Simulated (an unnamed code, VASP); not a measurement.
## AlNi: VASP beside the unnamed code

```
Al Ni
1.0
     4.61344    0.00000    0.00000
    -2.30672    3.99535    0.00000
     0.00000    0.00000    3.72220
Al Ni
3 3
Cartesian
  2.3067 0.0000 0.0000
  1.1534 1.9977 0.0000
  -1.1534 1.9977 0.0000
  0.0000 0.0000 0.0000
  0.0000 2.6636 1.8611
  2.3067 1.3318 1.8611
```

Alike in both runs: task relaxation of cell and atoms; functional PBE; k mesh 6 × 6 × 6; occupations gaussian, width 0.1 eV; no spin polarisation.

|  | VASP | unnamed code |
| --- | --- | --- |
| version | VASP 6.6.1 | unnamed code |
| potentials or method | VASP PAW PBE potentials, release 64 (Al, Ni), cutoff 600 eV | scalar-relativistic, plane waves, PAW |
| valence electrons in the cell | 39 | 63 |

The unnamed code gave:

```
gap on the k mesh at the Fermi level, each at its own relaxed structure (eV) : none
relaxed volume (Å³/atom)                                                     : 15.03
relaxed cell length with the largest relative difference (Å)                 : 5.161
```

**Question.** Estimate VASP's values.

**Answer.** gap on the k mesh at the Fermi level, each at its own relaxed structure (eV): none; relaxed volume (Å³/atom): 15.11; relaxed cell length with the largest relative difference (Å): 5.176.

A gap of «none» marks a metal or a gap that the smearing closes. VASP's potentials hold 39 valence electrons a cell and the unnamed code's 63, so a difference there can come from the potentials and not from the codes.

Noted on VASP's run: the volume moved by over 15 %.

Cost of the runs:

|  | VASP | unnamed code |
| --- | --- | --- |
| wall time | not given | 97 s |
| run on | 1 core | 1 thread |
| processor | Intel Xeon 6975P-C (Granite Rapids) | not recorded |
| launch command | `mpirun -np 1 vasp_std > vasp.out` | `dft run input.yaml --threads 1 --pin off --max-ram 2560MiB --backend cpu --events-out ev --progress --plain --runs-dir out` |

Each run was timed once on a shared host, so it is rough. The unnamed code's time covers its whole relaxation, of 9 steps. The unnamed code was a development build.
